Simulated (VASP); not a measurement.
Write the native input for VASP 6.6.1 that does the following.

* Task: relaxation of cell and atoms
* Functional: PBE
* Potentials or basis: VASP PAW PBE potentials, release 64 (Na_pv, Hf_pv)
* Cutoff: 600 eV
* k mesh: 18 × 18 × 10
* Occupations: gaussian, width 0.1 eV
* Spin: no spin polarisation
* Dipole correction: no
* Further INCAR settings: ALGO = Fast; EDIFF = 1e-07; IBRION = 2; EDIFFG = -0.01; NSW = 100; ISIF = 3

The structure of NaHf lies in POSCAR:

```
NaHf
1.0
    2.9175987478      0.0000000000      0.0000000000
    0.0000000000      2.9175987478      0.0000000000
    0.0000000000      0.0000000000      5.9868343243
Na Hf
1 1
Direct
    0.5000000000      0.5000000000      0.5000000000
    0.0000000000      0.0000000000      0.0000000000
```

These files were run (other wordings do the same):

INCAR

```
PREC = Accurate
ENCUT = 600
EDIFF = 1E-7
ISMEAR = 0
SIGMA = 0.1
LREAL = False
LASPH = True
NELM = 100
ALGO = Fast
ISIF = 3
LWAVE = False
LCHARG = False
GGA = PE
IBRION = 2
NSW = 100
EDIFFG = -0.01
```

KPOINTS

```
Automatic mesh
0
Gamma
  18 18 10
```

Potentials or basis: VASP PAW PBE potentials, release 64 (Na_pv, Hf_pv).

The run is started by

```sh
$ cat potpaw_PBE.64/Na_pv/POTCAR potpaw_PBE.64/Hf_pv/POTCAR > POTCAR
$ mpirun -np 1 vasp_std > vasp.out
```

It gave:

The relaxed volume is 25.36 Å³/atom. The relaxed cell is a = 2.890 Å, b = 2.890 Å, c = 6.074 Å, α = 90.00°, β = 90.00°, γ = 90.00°. The space group after relaxing (to 0.1 Å) is P4/mmm (No. 123) and the energy gained by relaxing is 2.6 meV/atom. The ionic steps are 5, the pressure after relaxing is 0.0 GPa and the band gap on the k mesh is zero (an odd number of electrons rules out a gap without spin polarisation).

Caveat: spin-orbit coupling is left out, which moves the levels of the heavy elements.

Wall time 10 min on 1 thread of Intel(R) Xeon(R) Platinum 8259CL CPU @ 2.50GHz (Skylake/Cascade Lake) (shared host), peak memory 0.4 GiB.
